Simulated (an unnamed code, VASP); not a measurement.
## One calculation of Ba2Na2Pb, two programs

INCAR

```
PREC = Accurate
ENCUT = 600
EDIFF = 1E-6
ISMEAR = 0
SIGMA = 0.1
LREAL = F
LASPH = T
NELM = 100
ALGO = Normal
ISIF = 3
LWAVE = F
LCHARG = F
GGA = PE
IBRION = 2
NSW = 90
EDIFFG = -0.04
```

Contents of KPOINTS:

```
Automatic mesh
0
Gamma
  6 6 2
```

Contents of POSCAR:

```
Ba2Na2Pb
1.0
    4.9431653449      0.0000000000      0.0000000000
   -2.4715826725      4.2809067638      0.0000000000
    0.0000000000      0.0000000000      7.7546983584
Na Ba Pb
2 2 1
Direct
    0.3333333333      0.6666666667      0.2599000000
    0.6666666667      0.3333333333      0.7401000000
    0.3333333333      0.6666666667      0.6444000000
    0.6666666667      0.3333333333      0.3556000000
    0.0000000000      0.0000000000      0.0000000000
```

Input for the unnamed code:

```yaml
crystal:
  lattice:
    - [4.9431653449, 0.0, 0.0]
    - [-2.4715826725, 4.2809067638, 0.0]
    - [0.0, 0.0, 7.7546983584]
  atoms:
    - { symbol: Na, position: [0.3333333333, 0.6666666667, 0.2599] }
    - { symbol: Na, position: [0.6666666667, 0.3333333333, 0.7401] }
    - { symbol: Ba, position: [0.3333333333, 0.6666666667, 0.6444] }
    - { symbol: Ba, position: [0.6666666667, 0.3333333333, 0.3556] }
    - { symbol: Pb, position: [0.0, 0.0, 0.0] }
basis:
  ecutwfc: 420
kpoints:
  mp_grid: { grid: [6, 6, 2] }
hamiltonian:
  xc: pbe
scf:
  occupations: { method: gaussian, width: 0.1 }
  lower_state_search: "off"
output:
  forces: true
  stress: true
  eigenvalues: true
relax:
  adjacent_minimum: "off"
  f_tol: 0.04
  max_steps: 70
  cell: { stress_tol: 0.4 }
```

Alike in both runs: task relaxation of cell and atoms; functional PBE; k mesh 6 × 6 × 2; occupations gaussian, width 0.1 eV; no spin polarisation.

|  | VASP | unnamed code |
| --- | --- | --- |
| version | VASP 6.6.1 | unnamed code |
| potentials or method | VASP PAW PBE potentials, release 64 (Na_pv, Ba_sv, Pb_d) | scalar-relativistic, plane waves, PAW |
| plane-wave cutoff (eV) | 600 | 420 |
| valence electrons in the cell | 48 | 52 |

|  | VASP | unnamed code | unnamed code less VASP |
| --- | --- | --- | --- |
| gap on the k mesh at the Fermi level, each at its own relaxed structure (eV) | none | none | - |
| relaxed volume (Å³/atom) | 45.21 | 44.45 | -0.762 |
| relaxed length of the cell vector where the two differ most in proportion (Å) | 9.015 | 8.809 | -0.2060 |

A gap of «none» marks a metal or a gap that the smearing closes. VASP's potentials hold 48 valence electrons a cell and the unnamed code's 52, so a difference there can come from the potentials and not from the codes.

The k mesh is coarse, so the values compare programs but aren't converged. Neither program's run includes spin-orbit coupling. Noted on VASP's run: the volume moved by over 15 %.

Run times:

|  | unnamed code | VASP |
| --- | --- | --- |
| wall time | 59 s | not given |
| run on | 1 thread | 1 core |
| processor | Arm Neoverse V2 | Intel Xeon Platinum 8259CL (Skylake/Cascade Lake) |
| launch command | `dft run input.yaml --threads 1 --pin off --max-ram 2560MiB --backend cpu --events-out ev --progress --plain --runs-dir out` | `mpirun -np 1 vasp_std > vasp.out` |

Each time is that of a single run on a shared host, so it is rough. The unnamed code's time covers its whole relaxation, of 10 steps. The unnamed code was a development build. These times show the scale of the cost.
